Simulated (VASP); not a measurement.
# CaO (Fm-3m) in VASP: elastic constants with r2SCAN

Aim: the elastic constants of CaO with r2SCAN.

Program: VASP 6.6.1. These are calculated values, not measurements. Logs are shortened: lines on timing, memory, paths and dates and some standing lists are left out, and cuts for length are marked.

**1. The cell of the first run**

It takes space group Fm-3m (No. 225, cubic). The conventional cell has a = 4.795 Å, b = 4.795 Å, c = 4.795 Å, α = 90.00°, β = 90.00°, γ = 90.00°. Ca (site symmetry m-3m) has 6 O at 2.40 Å within 3.2 Å. O (site symmetry m-3m) has 6 Ca at 2.40 Å within 3.2 Å.

**2. Elastic constants, r2SCAN**

INCAR

```
SYSTEM = CaO
PREC = Accurate
ENCUT = 600
EDIFF = 1E-8
ISMEAR = 0
SIGMA = 0.01
LREAL = .FALSE.
LASPH = .TRUE.
NELM = 60
ALGO = Normal
ISIF = 3
LWAVE = .FALSE.
LCHARG = .TRUE.
METAGGA = R2SCAN
LMIXTAU = .TRUE.
NBANDS = 15
IBRION = 6
NFREE = 2
POTIM = 0.015
NSW = 1
```

KPOINTS

```
Automatic mesh
0
G
  8 8 8
  0 0 0
```

POSCAR

```
CaO
1.0
    2.3974414048      2.3974414048      0.0000000000
   -2.3974414048      2.3974414048      0.0000000000
    0.0000000000      2.3974414048      2.3974414048
Ca O
1 1
Direct
    0.0000000000      0.0000000000      0.0000000000
    0.5000000000      0.5000000000      0.0000000000
```

Potentials or basis: VASP PAW PBE potentials, release 64 (Ca_sv, O).

Run with:

```sh
cat potpaw_PBE.64/Ca_sv/POTCAR potpaw_PBE.64/O/POTCAR > POTCAR
mpirun -np 1 vasp_std > vasp.out
```

OUTCAR:

```text
SYSTEM = CaO
   PREC = Accurate
   ENCUT = 600
   EDIFF = 1E-8
   ISMEAR = 0
   LREAL = .FALSE.
   LASPH = .TRUE.
   NELM = 60
   ISIF = 3
   METAGGA = R2SCAN
   IBRION = 6
   NFREE = 2
   POTIM = 0.015
   NSW = 1

 ion  position               nearest neighbor table
   1  0.000  0.000  0.000-   2 2.40   2 2.40   2 2.40   2 2.40   2 2.40   2 2.40
   2  0.500  0.500  0.000-   1 2.40   1 2.40   1 2.40   1 2.40   1 2.40   1 2.40

  LATTYP: Found a face centered cubic cell.
 ALAT       =     4.7948828096

  Lattice vectors:

 A1 = (   0.0000000000,   2.3974414048,   2.3974414048)
 A2 = (   2.3974414048,   0.0000000000,   2.3974414048)
 A3 = (   2.3974414048,   2.3974414048,   0.0000000000)

Analysis of symmetry for initial positions (statically):
=====================================================================
 Subroutine PRICEL returns:
 Original cell was already a primitive cell.

 Routine SETGRP: Setting up the symmetry group for a
 face centered cubic supercell.

 Subroutine GETGRP returns: Found 48 space group operations
 (whereof 48 operations were pure point group operations)
 out of a pool of 48 trial point group operations.

The static configuration has the point symmetry O_h .

Analysis of symmetry for dynamics (positions and initial velocities):
=====================================================================
 Subroutine PRICEL returns:
 Original cell was already a primitive cell.

 Routine SETGRP: Setting up the symmetry group for a
 face centered cubic supercell.

 Subroutine GETGRP returns: Found 48 space group operations
 (whereof 48 operations were pure point group operations)
 out of a pool of 48 trial point group operations.

The dynamic configuration has the point symmetry O_h .

 Subroutine INISYM returns: Found 48 space group operations
 (whereof 48 operations are pure point group operations),
[... 764 lines left out ...]
      5     -13.4333      2.00000
      6       0.0184      2.00000
      7       0.9290      2.00000
      8       0.9924      2.00000
      9       9.4622      0.00000
     10       9.5542      0.00000
     11      11.5498      0.00000
     12      11.7826      0.00000
     13      13.0891      0.00000
     14      14.8605      0.00000
     15      17.0269      0.00000

 [... further k-points ...]

------------------------ aborting loop because EDIFF is reached ----------------------------------------

  FORCE on cell =-STRESS in cart. coord.  units (eV):
  Direction    XX          YY          ZZ          XY          YZ          ZX
  --------------------------------------------------------------------------------------
  -------------------------------------------------------------------------------------
  Total        0.1686753      0.1618321      0.1618321      0.0000000      0.0000000     -0.0000000
  in kB        9.8059116      9.4080873      9.4080873      0.0000000      0.0000000     -0.0000000
  external PRESSURE =       9.5406954 kB  Pullay stress =       0.0000000 kB
[... 17 lines left out ...]
  FREE ENERGIE OF THE ION-ELECTRON SYSTEM (eV)
  ---------------------------------------------------
  free  energy   TOTEN  =       -19.4562678072 eV

  energy  without entropy=      -19.4562678072  energy(sigma->0) =      -19.45626781

 INTERNAL STRAIN TENSORS FROM STRAINED CELLS
 ============================================

 INTERNAL STRAIN TENSOR FOR ION    1 for displacements in x,y,z  (eV/Angst):
          X           Y           Z          XY          YZ          ZX
  --------------------------------------------------------------------------------
  x     0.00000     0.00000     0.00000     0.00000    -0.00000     0.00000
  y     0.00000     0.00000     0.00000     0.00000     0.00000    -0.00000
  z     0.00000     0.00000     0.00000     0.00000     0.00000     0.00000

 INTERNAL STRAIN TENSORS FROM DISPLACED ATOMS
 ============================================

 INTERNAL STRAIN TENSOR FOR ION    1 for displacements in x,y,z  (eV/Angst):
          X           Y           Z          XY          YZ          ZX
  --------------------------------------------------------------------------------
  x     0.00000     0.00000     0.00000     0.00000     0.00000     0.00000
  y     0.00000     0.00000     0.00000     0.00000     0.00000     0.00000
  z     0.00000     0.00000     0.00000     0.00000     0.00000     0.00000

 INTERNAL STRAIN TENSOR FOR ION    2 for displacements in x,y,z  (eV/Angst):
          X           Y           Z          XY          YZ          ZX
  --------------------------------------------------------------------------------
  x     0.00000     0.00000     0.00000     0.00000     0.00000     0.00000
  y     0.00000     0.00000     0.00000     0.00000     0.00000     0.00000
  z     0.00000     0.00000     0.00000     0.00000     0.00000     0.00000

 Eigenvectors and eigenvalues of the dynamical matrix
 ----------------------------------------------------

   1 f  =    8.935298 THz    56.142132 2PiTHz  298.049455 cm-1    36.953406 meV
             X         Y         Z           dx          dy          dz
      0.000000  0.000000  0.000000     0.533011   -0.000000   -0.000000
      0.000000  2.397441  0.000000    -0.846108    0.000000    0.000000
[... 21 lines left out ...]
   6 f/i=    0.012041 THz     0.075653 2PiTHz    0.401631 cm-1     0.049796 meV
             X         Y         Z           dx          dy          dz
      0.000000  0.000000  0.000000     0.000000   -0.000000    0.846108
      0.000000  2.397441  0.000000     0.000000    0.000000    0.533011

--------------------------------------------------------------------------------------------------------

 ELASTIC MODULI CONTR FROM IONIC RELAXATION (kBar)
 Direction    XX          YY          ZZ          XY          YZ          ZX
 --------------------------------------------------------------------------------
 XX           0.0000      0.0000      0.0000      0.0000      0.0000      0.0000
 YY           0.0000      0.0000      0.0000      0.0000      0.0000      0.0000
 ZZ           0.0000      0.0000      0.0000      0.0000      0.0000      0.0000
 XY           0.0000      0.0000      0.0000      0.0000      0.0000      0.0000
 YZ           0.0000      0.0000      0.0000      0.0000      0.0000      0.0000
 ZX           0.0000      0.0000      0.0000      0.0000      0.0000      0.0000
 --------------------------------------------------------------------------------

 TOTAL ELASTIC MODULI (kBar)
 Direction    XX          YY          ZZ          XY          YZ          ZX
 --------------------------------------------------------------------------------
 XX        2426.5141    583.6015    583.6015      0.0000     -0.0000      0.0000
 YY         583.6015   2426.5141    583.6015      0.0000      0.0000      0.0000
 ZZ         583.6015    583.6015   2426.5141     -0.0000      0.0000     -0.0000
 XY           0.0000      0.0000     -0.0000    782.8651      0.0000      0.0000
 YZ          -0.0000      0.0000      0.0000      0.0000    782.8651      0.0000
 ZX           0.0000      0.0000     -0.0000      0.0000      0.0000    782.8651
 --------------------------------------------------------------------------------
```

stdout:

```text
POSCAR found type information on POSCAR CaO
 POSCAR found :  2 types and       2 ions
 scaLAPACK will be used
 -----------------------------------------------------------------------------
|                                                                             |
|                                                                             |
|     You enforced a specific xc type in the INCAR file but a different       |
|     I HOPE YOU KNOW WHAT YOU ARE DOING!                                     |
[... 32 lines left out ...]
 Finite differences progress:
 bond charge predicted
 Finite differences progress:
 bond charge predicted
 Finite differences progress:
 bond charge predicted
 Finite differences progress:
 bond charge predicted
 Finite differences progress:
 bond charge predicted
 Finite differences progress:
 bond charge predicted
 Finite differences progress:
```

It took 23 min on 1 thread of Intel Xeon 6975P-C (Granite Rapids), shared host; peak memory 0.28 GiB.

Results:

```yaml
Elastic_constants_C11_C12_C44: 244, 59, 78 GPa
Voigt_bulk_modulus: 121 GPa
Highest_phonon_frequency_at_Γ_LO-TO_splitting_left_out: 298 cm⁻¹
```

Phonon frequencies in cm⁻¹ (negative: imaginary):
| q point | frequencies |
| --- | --- |
| (0.000, 0.000, 0.000) | 0 0 0 298 298 298 |

Elastic tensor in Voigt notation (GPa, in the Cartesian axes of the cell as first typed):
```
244  59  59   0   0   0
 59 244  59   0   0   0
 59  59 244   0   0   0
  0   0   0  78   0   0
  0   0   0   0  78   0
  0   0   0   0   0  78
```

Clamped-ion elastic tensor (GPa):
```
244  59  59   0   0   0
 59 244  59   0   0   0
 59  59 244   0   0   0
  0   0   0  78   0   0
  0   0   0   0  78   0
  0   0   0   0   0  78
```

Pressure term: the cell is under a pressure of 0.94 GPa, the mean of the first three numbers on the first "in kB" line of OUTCAR. That line isn't among those quoted here. With IBRION = 6, VASP's tables follow a convention in which the nine constants of the upper-left block (C11, C12, …, C33) lack the cell's pressure, while stability, moduli and sound speeds follow from the slopes of stress against strain, which include it. So 0.94 GPa was added to those nine, and the others, such as C44, are unchanged. That makes C11 244 GPa in place of 243, and the Voigt bulk modulus 121 GPa in place of 120. The table in the OUTCAR excerpt is as VASP printed it.

Caveat: the PAW data sets were made with another functional, which shifts forces and pressure a little.
